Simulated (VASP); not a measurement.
# HfO2 (Fm-3m) in VASP: further runs, part 2 of 2

VASP 6.6.1.

## (4) Single point, HSE06

Contents of POSCAR:

```
HfO2
1.0
    0.0000000000      2.5575000000      2.5575000000
    2.5575000000      0.0000000000      2.5575000000
    2.5575000000      2.5575000000      0.0000000000
Hf O
1 2
Direct
    0.0000000000      0.0000000000      0.0000000000
    0.2500000000      0.2500000000      0.2500000000
    0.7500000000      0.7500000000      0.7500000000
```

Contents of INCAR.step1:

```
ALGO = Normal ; EDIFF = 1E-5
ENCUT = 520 ; GGA = PE
GGA_COMPAT = False ; ISIF = 2
ISMEAR = 0 ; LASPH = True
LCHARG = False ; LREAL = False
LWAVE = True ; NBANDS = 18
NELM = 120 ; PREC = Accurate
SIGMA = 0.01
```

Contents of INCAR.step2:

```
ALGO = Normal ; EDIFF = 1E-6
ENCUT = 520 ; GGA = PE
GGA_COMPAT = False ; HFSCREEN = 0.2079
ISIF = 2 ; ISMEAR = 0
ISTART = 1 ; LASPH = True
LCHARG = False ; LHFCALC = True
LREAL = False ; LWAVE = False
NBANDS = 18 ; NELM = 120
PREC = Accurate ; PRECFOCK = Normal
SIGMA = 0.01
```

Contents of KPOINTS:

```
k-points
0
Gamma
  4 4 4
```

Potentials or basis: VASP PAW PBE potentials, release 64 (Hf_pv, O).

Launch:

```sh
$ cat potpaw_PBE.64/Hf_pv/POTCAR potpaw_PBE.64/O/POTCAR > POTCAR
$ cp INCAR.step1 INCAR
$ mpirun -np 1 vasp_std > vasp.out
$ cp INCAR.step2 INCAR
$ mpirun -np 1 vasp_std > vasp.out
```

OUTCAR:

```text
EDIFF = 1E-6
   ENCUT = 520
   GGA = PE
   HFSCREEN = 0.2079
   ISIF = 2
   ISMEAR = 0
   ISTART = 1
   LASPH = True
   LHFCALC = True
   LREAL = False
   NELM = 120
   PREC = Accurate
   PRECFOCK = Normal

 ion  position               nearest neighbor table
   1  0.000  0.000  0.000-   3 2.21   3 2.21   3 2.21   2 2.21   3 2.21   2 2.21   2 2.21   2 2.21

[... 355 lines left out ...]
------------------------ aborting loop because EDIFF is reached ----------------------------------------

  FORCE on cell =-STRESS in cart. coord.  units (eV):
  Direction    XX          YY          ZZ          XY          YZ          ZX
  --------------------------------------------------------------------------------------
  -------------------------------------------------------------------------------------
  Total       -2.7707704     -2.7707704     -2.7707704      0.0000000      0.0000000      0.0000000
  in kB     -132.6887777   -132.6887777   -132.6887777      0.0000000      0.0000000      0.0000000
  external PRESSURE =    -132.6887777 kB  Pullay stress =       0.0000000 kB

 VOLUME and BASIS-vectors are now :
 -----------------------------------------------------------------------------
  energy-cutoff  :      520.00
  volume of cell :       33.46
      direct lattice vectors                 reciprocal lattice vectors
     0.000000000  2.557500000  2.557500000    -0.195503421  0.195503421  0.195503421
     2.557500000  0.000000000  2.557500000     0.195503421 -0.195503421  0.195503421
     2.557500000  2.557500000  0.000000000     0.195503421  0.195503421 -0.195503421

 POSITION                                       TOTAL-FORCE (eV/Angst)
 -----------------------------------------------------------------------------------
      0.00000      0.00000      0.00000         0.000000     -0.000000     -0.000000
      1.27875      1.27875      1.27875         0.000000      0.000000      0.000000
      3.83625      3.83625      3.83625        -0.000000     -0.000000     -0.000000
 -----------------------------------------------------------------------------------
    total drift:                                0.000001      0.000000      0.000001

  FREE ENERGIE OF THE ION-ELECTRON SYSTEM (eV)
  ---------------------------------------------------
  free  energy   TOTEN  =       -36.1977565400 eV

  energy  without entropy=      -36.1977565400  energy(sigma->0) =      -36.19775654
```

OUTCAR.step1:

```text
EDIFF = 1E-5
   ENCUT = 520
   GGA = PE
   ISIF = 2
[... 377 lines left out ...]
      0.00000      0.00000      0.00000         0.000000      0.000000      0.000000
      1.27875      1.27875      1.27875        -0.000000     -0.000000     -0.000000
      3.83625      3.83625      3.83625         0.000000      0.000000      0.000000
 -----------------------------------------------------------------------------------
    total drift:                                0.000000      0.000000      0.000000

  FREE ENERGIE OF THE ION-ELECTRON SYSTEM (eV)
  ---------------------------------------------------
  free  energy   TOTEN  =       -30.2325025066 eV

  energy  without entropy=      -30.2325025066  energy(sigma->0) =      -30.23250251
```

OSZICAR.step1:

```text
N       E                     dE             d eps       ncg     rms          rms(c)
DAV:   1     0.924630954626E+02    0.92463E+02   -0.12570E+04   288   0.121E+03
DAV:   2    -0.321222003844E+02   -0.12459E+03   -0.11903E+03   390   0.285E+02
DAV:   3    -0.360389820791E+02   -0.39168E+01   -0.39034E+01   322   0.452E+01
DAV:   4    -0.360629795535E+02   -0.23997E-01   -0.23993E-01   350   0.392E+00
DAV:   5    -0.360631329543E+02   -0.15340E-03   -0.15340E-03   322   0.291E-01    0.453E+01
DAV:   6    -0.303846596566E+02    0.56785E+01   -0.20803E+01   288   0.321E+01    0.402E+01
DAV:   7    -0.302755327660E+02    0.10913E+00   -0.66301E-01   324   0.675E+00    0.285E+01
DAV:   8    -0.302567341795E+02    0.18799E-01   -0.33112E-01   308   0.521E+00    0.958E+00
DAV:   9    -0.302320697387E+02    0.24664E-01   -0.67033E-02   298   0.224E+00    0.269E+00
DAV:  10    -0.302324669260E+02   -0.39719E-03   -0.33094E-03   316   0.437E-01    0.101E-01
DAV:  11    -0.302324854106E+02   -0.18485E-04   -0.18543E-04   328   0.111E-01    0.227E-01
DAV:  12    -0.302325016776E+02   -0.16267E-04   -0.46034E-05   322   0.452E-02    0.269E-02
DAV:  13    -0.302325025066E+02   -0.82895E-06   -0.15399E-06   208   0.947E-03
   1 F= -.30232503E+02 E0= -.30232503E+02  d E =-.153299E-31
```

It took 9 min on 1 thread of Intel Xeon (Emerald Rapids), shared host; peak memory 0.27 GiB.

Results:

- Free energy: -36.1978 eV
- Pressure: -13.3 GPa
- Band gap on the k mesh: 5.26 eV

Caveat: the k points lie up to 0.53 Å⁻¹ apart; the PAW data sets were made with another functional, which shifts forces and pressure a little; spin-orbit coupling is left out, which moves the levels of the heavy elements.

## (5) Summary

| level | cutoff (eV) | grid for exact exchange (PRECFOCK) | share of exact exchange | screening parameter | gap on the mesh (eV) | pressure (GPa) |
| --- | --- | --- | --- | --- | --- | --- |
| PBE | 600 | - | - | - | 3.73 | -6.2 |
| r2SCAN | 660 | - | - | - | 4.22 | -12.4 |
| HSE06 | 520 | Normal | 0.25 | 0.2079 1/Å | 5.26 | -13.3 |

Alike in all rows: task single point; potentials or basis VASP PAW PBE potentials, release 64 (Hf_pv, O); no spin polarisation; cell as given; k mesh 4 × 4 × 4; smearing gaussian 0.01 eV.

Caveats: all runs use coarse meshes; spin-orbit coupling is left out, which moves the levels of the heavy elements; the PAW data sets were made with another functional, which shifts forces and pressure a little (at least some runs).

Absolute energies hang on the potentials; compare differences alone.
